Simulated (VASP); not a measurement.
Set up this calculation in VASP 6.6.1, as the native input.

| Item | Value |
| --- | --- |
| Task | single point |
| Functional | HSE06 |
| Potentials or basis | VASP PAW PBE potentials, release 64 (B, N) |
| Cutoff | 520 eV |
| k mesh | 8 × 8 × 8 |
| Occupations | gaussian, width 0.01 eV |
| Spin | no spin polarisation |
| Dipole correction | no |
| Grid for exact exchange (PRECFOCK) | Normal |
| Further INCAR settings | ALGO = Normal; EDIFF = 1e-06; NBANDS = 11 |
| Share of exact exchange | 0.25 |
| Screening parameter | 0.2079 1/Å |

The system is BN.

```
B N
1.0
     0.00000    1.80483    1.89200
     1.80483    0.00000    1.89200
     1.80483    1.80483    0.00000
B N
1 1
Direct
  0.00000 0.00000 0.00000
  0.25000 0.25000 0.25000
```

This cell differs from its parent crystal: uniaxial z strain +4.8%.

These files were run (other wordings do the same):

POSCAR

```
BN
1.0
    0.0000000000      1.8048254497      1.8919985189
    1.8048254497      0.0000000000      1.8919985189
    1.8048254497      1.8048254497      0.0000000000
B N
1 1
Direct
    0.0000000000      0.0000000000      0.0000000000
    0.2500000000      0.2500000000      0.2500000000
```

INCAR.step1

```
SYSTEM = BN
PREC     = Accurate       ! precision mode
ENCUT    = 520            ! plane-wave cutoff, eV
EDIFF    = 1E-5           ! SCF threshold, eV
ISMEAR   = 0              ! smearing method
SIGMA    = 0.01           ! smearing width, eV
LREAL    = .False.        ! projectors in reciprocal space
LASPH    = .True.         ! aspherical terms in the spheres
NELM     = 100            ! most SCF steps
ALGO     = Normal         ! electronic algorithm
ISIF     = 2              ! what is computed and relaxed
LWAVE    = .True.         ! write WAVECAR
GGA      = PE             ! functional
NBANDS   = 11             ! bands
```

INCAR.step2

```
SYSTEM = BN
PREC     = Accurate       ! precision mode
ENCUT    = 520            ! plane-wave cutoff, eV
EDIFF    = 1E-6           ! SCF threshold, eV
ISMEAR   = 0              ! smearing method
SIGMA    = 0.01           ! smearing width, eV
LREAL    = .False.        ! projectors in reciprocal space
LASPH    = .True.         ! aspherical terms in the spheres
NELM     = 100            ! most SCF steps
ALGO     = Normal         ! electronic algorithm
ISIF     = 2              ! what is computed and relaxed
LWAVE    = .False.        ! write WAVECAR
LCHARG   = .True.         ! write CHGCAR
GGA      = PE             ! functional
LHFCALC  = .True.         ! exact exchange
HFSCREEN = 0.2079         ! screening, 1/A
PRECFOCK = Normal       
LELF     = .True.         ! ELF
LVHAR    = .True.       
ISTART   = 1            
NBANDS   = 11             ! bands
```

KPOINTS

```
Automatic mesh
0
Gamma
  8 8 8
  0 0 0
```

Potentials or basis: VASP PAW PBE potentials, release 64 (B, N).

Launch:

```sh
$ cat potpaw_PBE.64/B/POTCAR potpaw_PBE.64/N/POTCAR > POTCAR
$ cp INCAR.step1 INCAR
$ mpirun -np 1 vasp_std > vasp.out
$ cp INCAR.step2 INCAR
$ mpirun -np 1 vasp_std > vasp.out
```

Results of the run:

```
Pressure               : -20.9 GPa
Band gap on the k mesh : 5.30 eV (least direct gap 10.07 eV)
```

Caveat: the cell differs from its parent crystal (uniaxial z strain +4.8%); the stress differs along the axes, from -42 to -10 GPa; the PAW data sets were made with another functional, which shifts forces and pressure a little.

Wall time 39 min on 1 thread of Intel Xeon 8259CL, with other jobs on the host, peak memory 0.24 GiB.
